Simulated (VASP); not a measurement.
# CsBa3 (Pm-3m) in VASP: a series of runs

The runs below take CsBa3 through single point, with PBEsol, RPBE, LDA.

Everything below comes from runs of VASP 6.6.1. Logs are shortened: lines on timing, memory, paths and dates and some standing lists are left out, and cuts for length are marked.

### Step 1. The cell of the first run

Symmetry: Pm-3m, No. 221, cubic system. The conventional cell has a = 6.604 Å, b = 6.604 Å, c = 6.604 Å, α = 90.00°, β = 90.00°, γ = 90.00°.

### Step 2. Single point, PBEsol

INCAR

```
SYSTEM = CsBa3
ALGO = Normal
EDIFF = 1E-6
ENCUT = 520
GGA = PS
ISIF = 2
ISMEAR = -1
LASPH = .True.
LCHARG = .True.
LELF = .True.
LREAL = .False.
LVHAR = .True.
LWAVE = .False.
NBANDS = 28
NELM = 100
PREC = Accurate
SIGMA = 0.1
```

KPOINTS

```
k-points
0
Gamma
  4 4 4
  0 0 0
```

POSCAR

```
CsBa3
1.0
    6.6043710000      0.0000000000      0.0000000000
    0.0000000000      6.6043710000      0.0000000000
    0.0000000000      0.0000000000      6.6043710000
Cs Ba
1 3
Direct
    0.0000000000      0.0000000000      0.0000000000
    0.0000000000      0.5000000000      0.5000000000
    0.5000000000      0.0000000000      0.5000000000
    0.5000000000      0.5000000000      0.0000000000
```

Potentials or basis: VASP PAW PBE potentials, release 64 (Cs_sv, Ba_sv).

Command:

```bash
$ cat potpaw_PBE.64/Cs_sv/POTCAR potpaw_PBE.64/Ba_sv/POTCAR > POTCAR
$ mpirun -np 1 vasp_std > vasp.out
```

OUTCAR:

```text
SYSTEM = CsBa3
   EDIFF = 1E-6
   ENCUT = 520
   GGA = PS
   ISIF = 2
   ISMEAR = -1
   LASPH = .True.
   LREAL = .False.
   NELM = 100
   PREC = Accurate

 ion  position               nearest neighbor table
   1  0.000  0.000  0.000-
   2  0.000  0.500  0.500-   3 4.67   4 4.67   4 4.67   3 4.67   3 4.67   4 4.67   4 4.67   3 4.67

   3  0.500  0.000  0.500-   2 4.67   4 4.67   4 4.67   2 4.67   4 4.67   4 4.67   2 4.67   2 4.67

   4  0.500  0.500  0.000-   2 4.67   3 4.67   2 4.67   3 4.67   3 4.67   3 4.67   2 4.67   2 4.67

  LATTYP: Found a simple cubic cell.
 ALAT       =     6.6043710000

  Lattice vectors:

 A1 = (   6.6043710000,   0.0000000000,   0.0000000000)
 A2 = (   0.0000000000,   6.6043710000,   0.0000000000)
 A3 = (   0.0000000000,   0.0000000000,   6.6043710000)

Analysis of symmetry for initial positions (statically):
=====================================================================
 Subroutine PRICEL returns:
 Original cell was already a primitive cell.

 Routine SETGRP: Setting up the symmetry group for a
 simple cubic supercell.

 Subroutine GETGRP returns: Found 48 space group operations
 (whereof 48 operations were pure point group operations)
 out of a pool of 48 trial point group operations.

The static configuration has the point symmetry O_h .

Analysis of symmetry for dynamics (positions and initial velocities):
=====================================================================
 Subroutine PRICEL returns:
 Original cell was already a primitive cell.

 Routine SETGRP: Setting up the symmetry group for a
 simple cubic supercell.

 Subroutine GETGRP returns: Found 48 space group operations
 (whereof 48 operations were pure point group operations)
 out of a pool of 48 trial point group operations.

The dynamic configuration has the point symmetry O_h .

 Subroutine INISYM returns: Found 48 space group operations
 (whereof 48 operations are pure point group operations),
 and found     1 'primitive' translations

----------------------------------------------------------------------------------------

                                     Primitive cell

  volume of cell :     288.0676

  direct lattice vectors                    reciprocal lattice vectors
     6.604371000  0.000000000  0.000000000     0.151414874  0.000000000  0.000000000
     0.000000000  6.604371000  0.000000000     0.000000000  0.151414874  0.000000000
     0.000000000  0.000000000  6.604371000     0.000000000  0.000000000  0.151414874

  length of vectors
     6.604371000  6.604371000  6.604371000     0.151414874  0.151414874  0.151414874

  position of ions in fractional coordinates (direct lattice)
     0.000000000  0.000000000  0.000000000
     0.000000000  0.500000000  0.500000000
     0.500000000  0.000000000  0.500000000
     0.500000000  0.500000000  0.000000000

  ion indices of the primitive-cell ions
   primitive index   ion index
                 1           1
                 2           2
                 3           3
                 4           4

----------------------------------------------------------------------------------------

 KPOINTS: k-points

Automatic generation of k-mesh.
 Grid dimensions read from file:
 generate k-points for:    4    4    4

 Generating k-lattice:

  Cartesian coordinates                     Fractional coordinates (reciprocal lattice)
     0.037853718  0.000000000  0.000000000     0.250000000  0.000000000  0.000000000
     0.000000000  0.037853718  0.000000000     0.000000000  0.250000000  0.000000000
     0.000000000  0.000000000  0.037853718     0.000000000  0.000000000  0.250000000

  Length of vectors
     0.037853718  0.037853718  0.037853718

  Shift w.r.t. Gamma in fractional coordinates (k-lattice)
     0.000000000  0.000000000  0.000000000

 Subroutine IBZKPT returns following result:
 ===========================================

 Found     10 irreducible k-points:

 Following reciprocal coordinates:
            Coordinates               Weight
  0.000000  0.000000  0.000000      1.000000
  0.250000  0.000000  0.000000      6.000000
  0.500000  0.000000  0.000000      3.000000
  0.250000  0.250000  0.000000     12.000000
  0.500000  0.250000  0.000000     12.000000
  0.500000  0.500000  0.000000      3.000000
  0.250000  0.250000  0.250000      8.000000
  0.500000  0.250000  0.250000     12.000000
  0.500000  0.500000  0.250000      6.000000
  0.500000  0.500000  0.500000      1.000000
   k-points           NKPTS =     10   k-points in BZ     NKDIM =     10   number of bands    NBANDS=     28
   number of dos      NEDOS =    301   number of ions     NIONS =      4
   total plane-waves  NPLWV = 125000
   dimension x,y,z NGX =    50 NGY =   50 NGZ =   50
   dimension x,y,z NGXF=   100 NGYF=  100 NGZF=  100
   ions per type =               1   3
   NGX,Y,Z   is equivalent  to a cutoff of  12.59, 12.59, 12.59 a.u.
   NGXF,Y,Z  is equivalent  to a cutoff of  25.17, 25.17, 25.17 a.u.
 SYSTEM =  CsBa3
   PREC   = accura    normal or accurate (medium, high low for compatibility)
   ISTART =      0    job   : 0-new  1-cont  2-samecut
   ICHARG =      2    charge: 1-file 2-atom 10-const
   ISPIN  =      1    spin polarized calculation?
   LNONCOLLINEAR =      F non collinear calculations
   LSORBIT =      F    spin-orbit coupling
   LASPH  =      T    aspherical Exc in radial PAW
   ENCUT  =  520.0 eV  38.22 Ry    6.18 a.u.  12.28 12.28 12.28*2*pi/ulx,y,z
   NELM   =    100;   NELMIN=  2; NELMDL= -5     # of ELM steps
   EDIFF  = 0.1E-05   stopping-criterion for ELM
   LREAL  =      F    real-space projection
   EDIFFG = 0.1E-04   stopping-criterion for IOM
   NSW    =      0    number of steps for IOM
   IBRION =     -1    ionic relax: 0-MD 1-quasi-New 2-CG
   NFREE  =      0    steps in history (QN), initial steepest desc. (CG)
   ISIF   =      2    stress and relaxation
   ISYM   =      2    0-nonsym 1-usesym 2-fastsym
   POTIM  = 0.5000    time-step for ionic-motion
   TEBEG  =    0.0;   TEEND  =   0.0 temperature during run
   PSTRESS=    0.0 pullay stress
   NELECT =      39.0000    total number of electrons
   NUPDOWN=      -1.0000    fix difference up-down
   EMIN   =  10.00;   EMAX   =-10.00  energy-range for DOS
   EFERMI =   0.00;   METHOD = LEGACY
   ISMEAR =    -1;   SIGMA  =   0.10  broadening in eV -4-tet -1-fermi 0-gaus
   EFERMI_NEDOS =   21; number of points for ismear=-14 and -15
   IALGO  =     38    algorithm
   IMIX   =      4    mixing-type and parameters
     AMIX     =   0.40;   BMIX     =  1.00
     AMIX_MAG =   1.60;   BMIX_MAG =  1.00
  volume/ion in A,a.u.               =      72.02       485.99
  Fermi-wavevector in a.u.,A,eV,Ry     =   0.840617  1.588536  9.614382  0.706637
  Thomas-Fermi vector in A             =   1.955028
   LORBIT       =      0    0 simple, 1 ext, 2 COOP (PROOUT), +10 PAW based schemes
   GGA     = PS    functional components
   LHFCALC =     F    Hartree Fock is set to
   AEXX    =    0.0000 exact exchange contribution
   IVDW    =     0    specifies the selected vdW correction
   LEPSILON=     F    determine dielectric tensor
   LRPA    =     F    only Hartree local field effects (RPA)
 non-spin polarized calculation
  energy-cutoff  :      520.00
  volume of cell :      288.07
 maximum number of plane-waves:      7809
 NGX is ok and might be reduce to    50

 number of electron      38.9999992 magnetization

 Free energy of the ion-electron system (eV)
  ---------------------------------------------------
  ext. energy  EPLUGINS =         0.00000000
  ---------------------------------------------------
  free energy    TOTEN  =        -6.82683469 eV

  energy without entropy =       -6.61897204  energy(sigma->0) =       -6.72290336

 E-fermi :   1.2465     XC(G=0):  -7.0351

 val. band max:        1.2025863357   @ k =   0.5000   0.2500   0.2500
 cond. band min:       1.2711415816   @ k =   0.5000   0.0000   0.0000
 fundamental gap:      0.0685552459
 Fermi energy:         1.2465478780

 k-point     1 :       0.0000    0.0000    0.0000
  band No.  band energies     occupation
      1     -28.0213      2.00000
      2     -27.9997      2.00000
      3     -27.9997      2.00000
      4     -21.6136      2.00000
      5     -13.2491      2.00000
      6     -13.2491      2.00000
[... 20 lines left out ...]
     27       3.0970      0.00000
     28       3.0970      0.00000

 k-point     2 :       0.2500    0.0000    0.0000
  band No.  band energies     occupation
      1     -28.0186      2.00000
      2     -28.0024      2.00000
      3     -27.9996      2.00000
      4     -21.6136      2.00000
      5     -13.2330      2.00000
      6     -13.2330      2.00000
[... 20 lines left out ...]
     27       2.7287      0.00000
     28       3.2874      0.00000

 k-point     3 :       0.5000    0.0000    0.0000
  band No.  band energies     occupation
      1     -28.0141      2.00000
      2     -28.0069      2.00000
      3     -27.9996      2.00000
      4     -21.6136      2.00000
      5     -13.2102      2.00000
      6     -13.2102      2.00000
[... 20 lines left out ...]
     27       2.7410      0.00000
     28       2.9196      0.00000

 k-point     4 :       0.2500    0.2500    0.0000
  band No.  band energies     occupation
      1     -28.0161      2.00000
      2     -28.0032      2.00000
      3     -28.0012      2.00000
      4     -21.6136      2.00000
      5     -13.2397      2.00000
      6     -13.2163      2.00000
[... 144 lines left out ...]
     27       2.7260      0.00000
     28       2.9852      0.00000

 k-point     9 :       0.5000    0.5000    0.2500
  band No.  band energies     occupation
      1     -28.0068      2.00000
      2     -28.0068      2.00000
      3     -28.0068      2.00000
      4     -21.6134      2.00000
      5     -13.2582      2.00000
      6     -13.2467      2.00000
[... 20 lines left out ...]
     27       2.7201      0.00000
     28       2.8245      0.00000

 k-point    10 :       0.5000    0.5000    0.5000
  band No.  band energies     occupation
      1     -28.0068      2.00000
      2     -28.0068      2.00000
      3     -28.0068      2.00000
      4     -21.6133      2.00000
      5     -13.2898      2.00000
      6     -13.2483      2.00000
[... 20 lines left out ...]
     27       2.6121      0.00000
     28       2.9620      0.00000

------------------------ aborting loop because EDIFF is reached ----------------------------------------

  FORCE on cell =-STRESS in cart. coord.  units (eV):
  Direction    XX          YY          ZZ          XY          YZ          ZX
  --------------------------------------------------------------------------------------
  -------------------------------------------------------------------------------------
  Total       -0.9516937     -0.9516937     -0.9516937     -0.0000000     -0.0000000      0.0000000
  in kB       -5.2931403     -5.2931403     -5.2931403     -0.0000000     -0.0000000      0.0000000
  external PRESSURE =      -5.2931403 kB  Pullay stress =       0.0000000 kB

 VOLUME and BASIS-vectors are now :
 -----------------------------------------------------------------------------
  energy-cutoff  :      520.00
  volume of cell :      288.07
      direct lattice vectors                 reciprocal lattice vectors
     6.604371000  0.000000000  0.000000000     0.151414874  0.000000000  0.000000000
     0.000000000  6.604371000  0.000000000     0.000000000  0.151414874  0.000000000
     0.000000000  0.000000000  6.604371000     0.000000000  0.000000000  0.151414874

 POSITION                                       TOTAL-FORCE (eV/Angst)
 -----------------------------------------------------------------------------------
      0.00000      0.00000      0.00000         0.000000      0.000000      0.000000
      0.00000      3.30219      3.30219         0.000000      0.000000      0.000000
      3.30219      0.00000      3.30219         0.000000      0.000000      0.000000
      3.30219      3.30219      0.00000         0.000000      0.000000      0.000000
 -----------------------------------------------------------------------------------
    total drift:                                0.000000     -0.000000      0.000000

  FREE ENERGIE OF THE ION-ELECTRON SYSTEM (eV)
  ---------------------------------------------------
  free  energy   TOTEN  =        -6.8268346895 eV

  energy  without entropy=       -6.6189720366  energy(sigma->0) =       -6.72290336
```

Run time: 77 s. Hardware: 1 thread of Intel Xeon Platinum 8375C at 2.90GHz (Ice Lake), shared host; peak memory 0.37 GiB.

Results:

```yaml
Free_energy: -6.8268 eV
Pressure: -0.5 GPa
Band_gap_on_the_k_mesh: zero (an odd number of electrons rules out a gap without spin polarisation)
```

Caveat: the PAW data sets were made with another functional, which shifts forces and pressure a little; spin-orbit coupling is left out, which moves the levels of the heavy elements.

### Step 3. Single point, RPBE

INCAR

```
  ALGO = Normal
  EDIFF = 1E-7
  ENCUT = 520
  GGA = RP
  ISIF = 2
  ISMEAR = -1
  LASPH = True
  LCHARG = True
  LELF = True
  LREAL = False
  LVHAR = True
  LWAVE = False
  NBANDS = 28
  NELM = 100
  PREC = Accurate
  SIGMA = 0.1
```

KPOINTS

```
k-points
0
Gamma
  4 4 4
```

POSCAR is that of step 2.

Potentials or basis: VASP PAW PBE potentials, release 64 (Cs_sv, Ba_sv).

Command:

```bash
$ cat potpaw_PBE.64/Cs_sv/POTCAR potpaw_PBE.64/Ba_sv/POTCAR > POTCAR
$ mpirun -np 1 vasp_std > vasp.out
```

It took 85 s on 1 thread of Intel Xeon Platinum 8375C at 2.90GHz (Ice Lake), shared host; peak memory 0.37 GiB.

It converged, with:

- Free energy: -5.2177 eV
- Pressure: 0.6 GPa
- Band gap on the k mesh: zero (an odd number of electrons rules out a gap without spin polarisation)

Levels at points of the mesh, in eV from the Fermi level:
```
           k point  band 17  band 18  band 19  band 20  band 21  band 22  band 23  band 24
(0.00, 0.00, 0.00)    -2.53    -0.60    -0.54    -0.54     0.06     0.06     0.06     1.83
(0.50, 0.00, 0.00)    -1.52    -1.25     0.00     0.19     0.48     0.72     0.72     0.79
(0.50, 0.50, 0.00)    -0.68    -0.59    -0.59    -0.21     0.55     0.78     0.78     0.90
(0.50, 0.50, 0.50)    -0.83    -0.83    -0.83    -0.42     0.62     1.03     1.03     1.03
```

Caveat: the PAW data sets were made with another functional, which shifts forces and pressure a little; spin-orbit coupling is left out, which moves the levels of the heavy elements.

(Part 1 of 2 ends here.)

The gap in the log of VASP goes by the Fermi energy; the results here count the filled bands.